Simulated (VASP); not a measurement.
# TiSi (P1) in VASP: notebook, part 2 of 3

VASP 6.6.1. Earlier steps stand in the parts before.

## (3) Single point, LDA

File INCAR:

```
ALGO = Normal
EDIFF = 1E-6
ENCUT = 500
GGA_COMPAT = F
ISIF = 2
ISMEAR = -1
LASPH = T
LCHARG = F
LREAL = F
LWAVE = F
NBANDS = 15
NELM = 120
PREC = Accurate
SIGMA = 0.1
```

File KPOINTS:

```
k-points
0
Gamma
  4 5 5
```

File POSCAR:

```
TiSi
1.0
    3.7989490000      0.0000000000      0.0000000000
    0.0000000000      1.8066970000      2.1394810000
    0.0000000000     -1.8066970000      2.1394810000
Ti Si
1 1
Direct
    0.0020139608      0.0169530736      0.0290256373
    0.5076915412      0.5432709498      0.5560796237
```

Potentials or basis: VASP PAW LDA potentials, release 64 (Ti_sv, Si).

Launch:

```console
> cat potpaw_LDA.64/Ti_sv/POTCAR potpaw_LDA.64/Si/POTCAR > POTCAR
> mpirun -np 1 vasp_std > vasp.out
```

OUTCAR:

```text
EDIFF = 1E-6
   ENCUT = 500
   ISIF = 2
   ISMEAR = -1
   LASPH = T
   LREAL = F
   NELM = 120
   PREC = Accurate

 ion  position               nearest neighbor table
   1  0.002  0.017  0.029-   2 2.61   2 2.61   2 2.64   2 2.64   2 2.76   2 2.79   2 2.93   2 2.96

   2  0.508  0.543  0.556-   1 2.61   1 2.61   1 2.64   1 2.64   1 2.76   1 2.79   1 2.93   1 2.96

  LATTYP: Found a base centered orthorhombic cell.
 ALAT       =     3.6133940000
 B/A-ratio  =     1.1841946934
 C/A-ratio  =     1.0513519976

  Lattice vectors:

 A1 = (   0.0000000000,   1.8066970000,  -2.1394810000)
 A2 = (   0.0000000000,   1.8066970000,   2.1394810000)
 A3 = (   3.7989490000,   0.0000000000,   0.0000000000)

Analysis of symmetry for initial positions (statically):
=====================================================================
 Subroutine PRICEL returns:
 Original cell was already a primitive cell.

 Routine SETGRP: Setting up the symmetry group for a
 base centered orthorhombic supercell.

 Subroutine GETGRP returns: Found  1 space group operations
 (whereof  1 operations were pure point group operations)
 out of a pool of  8 trial point group operations.

The static configuration has the point symmetry C_1 .

Analysis of symmetry for dynamics (positions and initial velocities):
=====================================================================
 Subroutine PRICEL returns:
 Original cell was already a primitive cell.

 Routine SETGRP: Setting up the symmetry group for a
 base centered orthorhombic supercell.

 Subroutine GETGRP returns: Found  1 space group operations
 (whereof  1 operations were pure point group operations)
 out of a pool of  8 trial point group operations.

The dynamic configuration has the point symmetry C_1 .

 Subroutine INISYM returns: Found  1 space group operations
 (whereof  1 operations are pure point group operations),
 and found     1 'primitive' translations

----------------------------------------------------------------------------------------

                                     Primitive cell

[... 120 lines left out ...]
   LRPA    =     F    only Hartree local field effects (RPA)
 non-spin polarized calculation
  energy-cutoff  :      500.00
  volume of cell :       29.37
 maximum number of plane-waves:       760
   NGX = 13   NGY = 11   NGZ = 11

 number of electron      16.0000003 magnetization

 Free energy of the ion-electron system (eV)
  ---------------------------------------------------
  ext. energy  EPLUGINS =         0.00000000
  ---------------------------------------------------
  free energy    TOTEN  =       -15.68185762 eV

  energy without entropy =      -15.62478080  energy(sigma->0) =      -15.65331921

 E-fermi :   9.7791     XC(G=0): -11.9084

 val. band max:        9.7478325878   @ k =   0.2500  -0.4000  -0.2000
 cond. band min:       9.7890055645   @ k =   0.0000   0.4000   0.4000
 fundamental gap:      0.0411729766
 Fermi energy:         9.7790558961

 k-point     1 :       0.0000    0.0000    0.0000
  band No.  band energies     occupation
      1     -46.1344      2.00000
      2     -22.9124      2.00000
      3     -22.5171      2.00000
      4     -22.4198      2.00000
      5      -1.6754      2.00000
      6       7.5266      2.00000
      7       8.3751      2.00000
      8       8.7968      1.99989
      9      11.4990      0.00000
     10      12.1683      0.00000
     11      12.6179      0.00000
     12      15.0403      0.00000
     13      15.8397      0.00000
     14      16.3232      0.00000
[... 401 lines left out ...]
      2     -22.9344      2.00000
      3     -22.8280      2.00000
      4     -22.6078      2.00000
      5       1.5088      2.00000
      6       6.0841      2.00000
      7       7.8025      2.00000
      8       9.7102      1.33121
      9       9.8506      0.65690
     10      10.7712      0.00010
     11      13.2087      0.00000
     12      14.6768      0.00000
     13      15.4695      0.00000
     14      16.2631      0.00000
     15      18.6055      0.00000

 [... further k-points ...]

------------------------ aborting loop because EDIFF is reached ----------------------------------------

  FORCE on cell =-STRESS in cart. coord.  units (eV):
  Direction    XX          YY          ZZ          XY          YZ          ZX
  --------------------------------------------------------------------------------------
  -------------------------------------------------------------------------------------
  Total       -1.7690132     -1.0601444     -1.1812452     -0.0007584      0.0002490      0.0393528
  in kB      -96.5060299    -57.8346871    -64.4411724     -0.0413730      0.0135841      2.1468372
  external PRESSURE =     -72.9272965 kB  Pullay stress =       0.0000000 kB

 VOLUME and BASIS-vectors are now :
 -----------------------------------------------------------------------------
  energy-cutoff  :      500.00
  volume of cell :       29.37
      direct lattice vectors                 reciprocal lattice vectors
     3.798949000  0.000000000  0.000000000     0.263230699  0.000000000  0.000000000
     0.000000000  1.806697000  2.139481000     0.000000000  0.276748121  0.233701538
     0.000000000 -1.806697000  2.139481000     0.000000000 -0.276748121  0.233701538

 POSITION                                       TOTAL-FORCE (eV/Angst)
 -----------------------------------------------------------------------------------
      0.00765     -0.02181      0.09837         0.155234     -0.007779      0.068734
      1.92869     -0.02314      2.35204        -0.155234      0.007779     -0.068734
 -----------------------------------------------------------------------------------
    total drift:                               -0.000213      0.000069     -0.000194

  FREE ENERGIE OF THE ION-ELECTRON SYSTEM (eV)
  ---------------------------------------------------
  free  energy   TOTEN  =       -15.6818576162 eV

  energy  without entropy=      -15.6247808042  energy(sigma->0) =      -15.65331921
```

OSZICAR:

```text
N       E                     dE             d eps       ncg     rms          rms(c)
DAV:   1     0.103281970624E+03    0.10328E+03   -0.72478E+03  1537   0.116E+03
DAV:   2    -0.110256945530E+02   -0.11431E+03   -0.10882E+03  1628   0.307E+02
DAV:   3    -0.171776705616E+02   -0.61520E+01   -0.60348E+01  2407   0.649E+01
DAV:   4    -0.173261491741E+02   -0.14848E+00   -0.14813E+00  1714   0.929E+00
DAV:   5    -0.173316380915E+02   -0.54889E-02   -0.54884E-02  2274   0.165E+00    0.112E+01
DAV:   6    -0.159686379551E+02    0.13630E+01   -0.50685E+00  1874   0.308E+01    0.414E+00
DAV:   7    -0.157095501215E+02    0.25909E+00   -0.68809E-01  1712   0.113E+01    0.278E+00
DAV:   8    -0.156891104320E+02    0.20440E-01   -0.15387E-01  1936   0.417E+00    0.889E-01
DAV:   9    -0.156820132020E+02    0.70972E-02   -0.32339E-02  1684   0.259E+00    0.357E-01
DAV:  10    -0.156818966935E+02    0.11651E-03   -0.25985E-03  1901   0.595E-01    0.843E-02
DAV:  11    -0.156818607665E+02    0.35927E-04   -0.35268E-04  1936   0.169E-01    0.561E-02
DAV:  12    -0.156818587229E+02    0.20436E-05   -0.28860E-05  1826   0.541E-02    0.142E-02
DAV:  13    -0.156818576537E+02    0.10692E-05   -0.21591E-06  1695   0.172E-02    0.274E-03
DAV:  14    -0.156818576162E+02    0.37501E-07   -0.19274E-07   926   0.466E-03
   1 F= -.15681858E+02 E0= -.15653319E+02  d E =-.570768E-01
```

It took 12 s on 1 thread of Intel Xeon 8481C, shared host; peak memory 0.14 GiB.

Results:

- Free energy: -15.6819 eV
- Pressure: -7.3 GPa
- Largest force: 0.170 eV/Å
- Band gap on the k mesh: zero (bands 8 and 9 overlap by 1.15 eV)

Forces on the atoms (eV/Å):
```
Ti   0.155 -0.008  0.069
Si  -0.155  0.008 -0.069
```

Caveat: the k points lie up to 0.46 Å⁻¹ apart, too coarse for converged energies and pressures of a metal.

[end of part 2 of 3]

The gap in the log of VASP goes by the Fermi energy; the results here count the filled bands.